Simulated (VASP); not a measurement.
# EuBi (F-43m) in VASP: density of states with PBEsol

Aim: the density of states of EuBi with PBEsol.

Everything below comes from runs of VASP 6.6.1. Logs are shortened: lines on timing, memory, paths and dates and some standing lists are left out, and cuts for length are marked.

**1. The cell of the first run**

The structure is cubic, space group F-43m (No. 216). Conventional cell: a = 7.266 Å, b = 7.266 Å, c = 7.266 Å, α = 90.00°, β = 90.00°, γ = 90.00°. Eu (site symmetry -43m) has 4 Bi at 3.15 Å within 4.1 Å. Bi (site symmetry -43m) has 4 Eu at 3.15 Å within 4.1 Å.

**2. Density of states, PBEsol, collinear spin, ferromagnetic start**

The input, POSCAR:

```
EuBi
1.0
    0.0000000000      3.6330815156      3.6330815156
    3.6330815156      0.0000000000      3.6330815156
    3.6330815156      3.6330815156      0.0000000000
Eu Bi
1 1
Direct
    0.0000000000      0.0000000000      0.0000000000
    0.2500000000      0.2500000000      0.2500000000
```

The input, INCAR.step1:

```
PREC     = Accurate       # precision mode
ENCUT    = 520            # plane-wave cutoff, eV
EDIFF    = 1E-6           # SCF threshold, eV
ISMEAR   = 0              # smearing method
SIGMA    = 0.05           # smearing width, eV
LREAL    = F              # projectors in reciprocal space
LASPH    = T              # aspherical terms in the spheres
NELM     = 150            # most SCF steps
ALGO     = Normal         # electronic algorithm
ISIF     = 2              # what is computed and relaxed
LWAVE    = F              # write WAVECAR
LCHARG   = T              # write CHGCAR
ISPIN    = 2              # spin polarisation
MAGMOM   = 7.23 0         # initial moments
LMAXMIX  = 6              # l up to which the mixer works
GGA      = PS             # functional
NBANDS   = 27             # bands
```

The input, KPOINTS.step1:

```
Automatic mesh
0
Gamma
  8 8 8
```

The input, INCAR.step2:

```
PREC     = Accurate       # precision mode
ENCUT    = 520            # plane-wave cutoff, eV
EDIFF    = 1E-6           # SCF threshold, eV
ISMEAR   = -5             # smearing method
SIGMA    = 0.05           # smearing width, eV
LREAL    = F              # projectors in reciprocal space
LASPH    = T              # aspherical terms in the spheres
NELM     = 150            # most SCF steps
ALGO     = Normal         # electronic algorithm
ISIF     = 2              # what is computed and relaxed
LWAVE    = F              # write WAVECAR
LCHARG   = F              # write CHGCAR
ISPIN    = 2              # spin polarisation
MAGMOM   = 7.23 0         # initial moments
LORBIT   = 11             # projections on sites
LMAXMIX  = 6              # l up to which the mixer works
GGA      = PS             # functional
NBANDS   = 27             # bands
NEDOS    = 2001           # points of the DOS
ICHARG   = 11             # starting density
```

The input, KPOINTS.step2:

```
Automatic mesh
0
Gamma
  12 12 12
```

Potentials or basis: VASP PAW PBE potentials, release 64 (Eu, Bi_d).

The run is started by

```
$ cat potpaw_PBE.64/Eu/POTCAR potpaw_PBE.64/Bi_d/POTCAR > POTCAR
$ cp INCAR.step1 INCAR
$ cp KPOINTS.step1 KPOINTS
$ mpirun -np 1 vasp_std > vasp.out
$ cp INCAR.step2 INCAR
$ cp KPOINTS.step2 KPOINTS
$ mpirun -np 1 vasp_std > vasp.out
```

OUTCAR:

```text
PREC = Accurate
   ENCUT = 520
   EDIFF = 1E-6
   ISMEAR = -5
   LREAL = F
   LASPH = T
   NELM = 150
   ISIF = 2
   ISPIN = 2
   LORBIT = 11
   GGA = PS
   ICHARG = 11

 ion  position               nearest neighbor table
   1  0.000  0.000  0.000-   2 3.15   2 3.15   2 3.15   2 3.15
   2  0.250  0.250  0.250-   1 3.15   1 3.15   1 3.15   1 3.15

  LATTYP: Found a face centered cubic cell.
 ALAT       =     7.2661630312

  Lattice vectors:

 A1 = (   0.0000000000,   3.6330815156,   3.6330815156)
 A2 = (   3.6330815156,   0.0000000000,   3.6330815156)
 A3 = (   3.6330815156,   3.6330815156,   0.0000000000)

Analysis of symmetry for initial positions (statically):
=====================================================================
 Subroutine PRICEL returns:
 Original cell was already a primitive cell.

 Routine SETGRP: Setting up the symmetry group for a
 face centered cubic supercell.

 Subroutine GETGRP returns: Found 24 space group operations
 (whereof 24 operations were pure point group operations)
 out of a pool of 48 trial point group operations.

The static configuration has the point symmetry T_d .

Analysis of symmetry for dynamics (positions and initial velocities):
=====================================================================
 Subroutine PRICEL returns:
 Original cell was already a primitive cell.

 Routine SETGRP: Setting up the symmetry group for a
 face centered cubic supercell.

 Subroutine GETGRP returns: Found 24 space group operations
 (whereof 24 operations were pure point group operations)
 out of a pool of 48 trial point group operations.

The dynamic configuration has the point symmetry T_d .

Analysis of structural, dynamic, and magnetic symmetry:
=====================================================================
 Subroutine PRICEL returns:
 Original cell was already a primitive cell.

 Routine SETGRP: Setting up the symmetry group for a
 face centered cubic supercell.

 Subroutine GETGRP returns: Found 24 space group operations
 (whereof 24 operations were pure point group operations)
 out of a pool of 48 trial point group operations.

The overall configuration has the point symmetry T_d .

 Subroutine INISYM returns: Found 24 space group operations
 (whereof 24 operations are pure point group operations),
 and found     1 'primitive' translations

----------------------------------------------------------------------------------------

                                     Primitive cell

  volume of cell :      95.9081

  direct lattice vectors                    reciprocal lattice vectors
     0.000000000  3.633081516  3.633081516    -0.137624217  0.137624217  0.137624217
     3.633081516  0.000000000  3.633081516     0.137624217 -0.137624217  0.137624217
     3.633081516  3.633081516  0.000000000     0.137624217  0.137624217 -0.137624217

  length of vectors
     5.137953153  5.137953153  5.137953153     0.238372137  0.238372137  0.238372137

  position of ions in fractional coordinates (direct lattice)
     0.000000000  0.000000000  0.000000000
     0.250000000  0.250000000  0.250000000

  ion indices of the primitive-cell ions
   primitive index   ion index
                 1           1
                 2           2

----------------------------------------------------------------------------------------

 KPOINTS: Automatic mesh

Automatic generation of k-mesh.
 Grid dimensions read from file:
 generate k-points for:   12   12   12

 Generating k-lattice:

  Cartesian coordinates                     Fractional coordinates (reciprocal lattice)
    -0.011468685  0.011468685  0.011468685     0.083333333  0.000000000  0.000000000
     0.011468685 -0.011468685  0.011468685     0.000000000  0.083333333  0.000000000
     0.011468685  0.011468685 -0.011468685     0.000000000  0.000000000  0.083333333

  Length of vectors
     0.019864345  0.019864345  0.019864345

  Shift w.r.t. Gamma in fractional coordinates (k-lattice)
     0.000000000  0.000000000  0.000000000

 TETIRR: Found    247 inequivalent tetrahedra from    10368

 Subroutine IBZKPT returns following result:
 ===========================================

 Found     72 irreducible k-points:

 Following reciprocal coordinates:
            Coordinates               Weight
  0.000000  0.000000  0.000000      1.000000
  0.083333  0.000000  0.000000      8.000000
  0.166667  0.000000  0.000000      8.000000
  0.250000  0.000000  0.000000      8.000000
  0.333333  0.000000  0.000000      8.000000
  0.416667  0.000000  0.000000      8.000000
[... 16 lines left out ...]
  0.500000  0.166667  0.000000     24.000000
 -0.416667  0.166667  0.000000     24.000000
 [... further k-points ...]
   k-points           NKPTS =     72   k-points in BZ     NKDIM =     72   number of bands    NBANDS=     27
   number of dos      NEDOS =   2001   number of ions     NIONS =      2
   total plane-waves  NPLWV =  64000
   dimension x,y,z NGX =    40 NGY =   40 NGZ =   40
   dimension x,y,z NGXF=    80 NGYF=   80 NGZF=   80
   ions per type =               1   1
   NGX,Y,Z   is equivalent  to a cutoff of  12.94, 12.94, 12.94 a.u.
   NGXF,Y,Z  is equivalent  to a cutoff of  25.89, 25.89, 25.89 a.u.
 SYSTEM =  unknown system
   PREC   = accura    normal or accurate (medium, high low for compatibility)
   ISTART =      0    job   : 0-new  1-cont  2-samecut
   ICHARG =     11    charge: 1-file 2-atom 10-const
   ISPIN  =      2    spin polarized calculation?
   LNONCOLLINEAR =      F non collinear calculations
   LSORBIT =      F    spin-orbit coupling
   LASPH  =      T    aspherical Exc in radial PAW
   ENCUT  =  520.0 eV  38.22 Ry    6.18 a.u.   9.55  9.55  9.55*2*pi/ulx,y,z
   NELM   =    150;   NELMIN=  2; NELMDL=  0     # of ELM steps
   EDIFF  = 0.1E-05   stopping-criterion for ELM
   LREAL  =      F    real-space projection
   EDIFFG = 0.1E-04   stopping-criterion for IOM
   NSW    =      0    number of steps for IOM
   IBRION =     -1    ionic relax: 0-MD 1-quasi-New 2-CG
   NFREE  =      0    steps in history (QN), initial steepest desc. (CG)
   ISIF   =      2    stress and relaxation
   ISYM   =      2    0-nonsym 1-usesym 2-fastsym
   POTIM  = 0.5000    time-step for ionic-motion
   TEBEG  =    0.0;   TEEND  =   0.0 temperature during run
   PSTRESS=    0.0 pullay stress
   NELECT =      32.0000    total number of electrons
   NUPDOWN=      -1.0000    fix difference up-down
   EMIN   =  10.00;   EMAX   =-10.00  energy-range for DOS
   EFERMI =   0.00;   METHOD = LEGACY
   ISMEAR =    -5;   SIGMA  =   0.05  broadening in eV -4-tet -1-fermi 0-gaus
   EFERMI_NEDOS =   21; number of points for ismear=-14 and -15
   IALGO  =     38    algorithm
   IMIX   =      4    mixing-type and parameters
     AMIX     =   0.40;   BMIX     =  1.00
     AMIX_MAG =   1.60;   BMIX_MAG =  1.00
  volume/ion in A,a.u.               =      47.95       323.61
  Fermi-wavevector in a.u.,A,eV,Ry     =   1.135463  2.145714 17.541670  1.289276
  Thomas-Fermi vector in A             =   2.272168
   LORBIT       =     11    0 simple, 1 ext, 2 COOP (PROOUT), +10 PAW based schemes
   GGA     = PS    functional components
   LHFCALC =     F    Hartree Fock is set to
   AEXX    =    0.0000 exact exchange contribution
   IVDW    =     0    specifies the selected vdW correction
   LEPSILON=     F    determine dielectric tensor
   LRPA    =     F    only Hartree local field effects (RPA)
 spin polarized calculation
 Fermi weights with tetrahedron method with Bloechl corrections
  energy-cutoff  :      520.00
  volume of cell :       95.91
 maximum number of plane-waves:      2637
 NGX is ok and might be reduce to    40

 number of electron      31.9999990 magnetization       5.9999331

 Free energy of the ion-electron system (eV)
  ---------------------------------------------------
  ext. energy  EPLUGINS =         0.00000000
  ---------------------------------------------------
  free energy    TOTEN  =       -16.27413978 eV

  energy without entropy =      -16.27413978  energy(sigma->0) =      -16.27413978

 E-fermi :   1.4064     XC(G=0):  -8.0980

 val. band max:        1.4208338104   @ k =   0.5000   0.0000   0.0000
 cond. band min:       1.4057187888   @ k =   0.3333   0.0833   0.0000
 fundamental gap:     -0.0151150216
 Fermi energy:         1.4063768182

 spin component 1

 k-point     1 :       0.0000    0.0000    0.0000
  band No.  band energies     occupation
      1     -39.8472      1.00000
      2     -19.7521      1.00000
      3     -19.7521      1.00000
      4     -19.7521      1.00000
      5     -19.6591      1.00000
      6     -19.6591      1.00000
[... 19 lines left out ...]
     26       7.6086      0.00000
     27       8.6409      0.00000
[... 661 lines left out ...]
 k-point    24 :      -0.4167    0.1667    0.0000
  band No.  band energies     occupation
      1     -39.8465      1.00000
      2     -19.7335      1.00000
      3     -19.7304      1.00000
      4     -19.6862      1.00000
      5     -19.6600      1.00000
      6     -19.6593      1.00000
[... 19 lines left out ...]
     26       6.1322      0.00000
     27       9.0056      0.00000

 [... further k-points ...]

 spin component 2

 k-point     1 :       0.0000    0.0000    0.0000
  band No.  band energies     occupation
      1     -36.8856      1.00000
      2     -19.7800      1.00000
      3     -19.7800      1.00000
      4     -19.7800      1.00000
      5     -19.7284      1.00000
      6     -19.7284      1.00000
[... 19 lines left out ...]
     26       8.0017      0.00000
     27       9.0468      0.00000
[... 661 lines left out ...]
 k-point    24 :      -0.4167    0.1667    0.0000
  band No.  band energies     occupation
      1     -36.8846      1.00000
      2     -19.7717      1.00000
      3     -19.7707      1.00000
      4     -19.7526      1.00000
      5     -19.7287      1.00000
      6     -19.7282      1.00000
[... 19 lines left out ...]
     26       6.7361      0.00000
     27       9.3264      0.00000

 [... further k-points ...]
[... 5 lines left out ...]
  --------------------------------------------------------------------------------------
  -------------------------------------------------------------------------------------
  Total       -0.0688615     -0.0688615     -0.0688615      0.0000000      0.0000000      0.0000000
  in kB       -1.1503538     -1.1503538     -1.1503538      0.0000000      0.0000000      0.0000000
  external PRESSURE =      -1.1503538 kB  Pullay stress =       0.0000000 kB

 VOLUME and BASIS-vectors are now :
 -----------------------------------------------------------------------------
  energy-cutoff  :      520.00
  volume of cell :       95.91
      direct lattice vectors                 reciprocal lattice vectors
     0.000000000  3.633081516  3.633081516    -0.137624217  0.137624217  0.137624217
     3.633081516  0.000000000  3.633081516     0.137624217 -0.137624217  0.137624217
     3.633081516  3.633081516  0.000000000     0.137624217  0.137624217 -0.137624217

 POSITION                                       TOTAL-FORCE (eV/Angst)
 -----------------------------------------------------------------------------------
      0.00000      0.00000      0.00000        -0.000000     -0.000000     -0.000000
      1.81654      1.81654      1.81654         0.000000      0.000000      0.000000
 -----------------------------------------------------------------------------------
    total drift:                                0.000000      0.000000      0.000000

  FREE ENERGIE OF THE ION-ELECTRON SYSTEM (eV)
  ---------------------------------------------------
  free  energy   TOTEN  =       -16.2741397785 eV

  energy  without entropy=      -16.2741397785  energy(sigma->0) =      -16.27413978

 total charge

# of ion       s       p       d       f       tot
--------------------------------------------------
    1        2.055   5.696   0.342   6.547  14.640
    2        1.446   1.674   9.873   0.000  12.993
--------------------------------------------------
tot          3.501   7.370  10.215   6.547  27.633

 magnetization (x)

# of ion       s       p       d       f       tot
--------------------------------------------------
    1       -0.004  -0.118   0.013   6.515   6.406
    2       -0.006  -0.311   0.002   0.000  -0.315
--------------------------------------------------
tot         -0.010  -0.428   0.015   6.515   6.092
```

It took 11 min on 1 thread of Intel Xeon Platinum 8488C (Sapphire Rapids), shared host; peak memory 0.49 GiB.

Results:

| Property | Result |
| --- | --- |
| Net moment | 6.00 μB per cell |
| Site moments | Eu +6.41; Bi -0.32 μB |
| Valence electrons inside the program's atomic spheres | Eu 14.64; Bi 12.99 |

Caveat: the PAW data sets were made with another functional, which shifts forces and pressure a little; spin-orbit coupling is left out, which moves the levels of the heavy elements; without U or exact exchange the f levels are misplaced, which can close gaps and shift moments and volumes; tetrahedron occupations give inexact forces and stress in metals. The state reached can hang on the start; a lower one may exist.
